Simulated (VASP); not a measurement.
**Au: single point with PBE**

Crystal: Au.

```
CELL_PARAMETERS angstrom
-1.94271 1.94271 2.74689
1.94271 -1.94271 2.74689
1.94271 1.94271 -2.74689
ATOMIC_POSITIONS crystal
Au 0.25000 0.25000 0.00000
Au 0.75000 0.75000 0.00000
```

This isn't the form of Au at room conditions, which is fcc.

This cell differs from its parent crystal: atoms taken out, then relaxed in part.

```yaml
Program: VASP 6.6.1
Task: single point
Functional: PBE
Potentials_or_basis: VASP PAW PBE potentials, release 64 (Au)
Cutoff: 520 eV
k_mesh: 4 × 4 × 4
Occupations: gaussian, width 0.1 eV
Spin: no spin polarisation
Dipole_correction: no
Further_INCAR_settings: ALGO = Normal; EDIFF = 1e-06; NBANDS = 18
```

```
Pressure               : -0.2 GPa
Band gap on the k mesh : zero (bands 11 and 12 overlap by 3.56 eV)
```

Levels at points of the mesh, in eV from the Fermi level:
| k point | band 7 | band 8 | band 9 | band 10 | band 11 | band 12 | band 13 | band 14 | band 15 | band 16 |
| --- | --- | --- | --- | --- | --- | --- | --- | --- | --- | --- |
| (0.00, 0.00, 0.00) | -2.02 | -2.02 | -2.02 | -0.79 | -0.79 | 7.82 | 7.82 | 7.82 | 9.56 | 11.55 |
| (0.50, 0.00, 0.00) | -3.52 | -3.52 | -3.52 | -3.52 | -2.30 | -2.30 | 10.42 | 10.42 | 10.47 | 10.47 |
| (0.50, 0.50, 0.00) | -3.19 | -3.19 | -1.89 | -1.02 | -0.88 | 1.46 | 3.25 | 3.25 | 5.80 | 10.86 |
| (0.50, 0.50, 0.50) | -3.19 | -3.19 | -1.89 | -1.02 | -0.88 | 1.46 | 3.25 | 3.25 | 5.80 | 10.85 |

Wall time 18 s on 1 thread of Intel Xeon 8259CL, with other jobs on the host, peak memory 0.16 GiB.

Caveat: the k points lie up to 0.50 Å⁻¹ apart, too coarse for converged energies and pressures of a metal; the cell differs from its parent crystal (atoms taken out, then relaxed in part); spin-orbit coupling is left out, which moves the levels of the heavy elements.
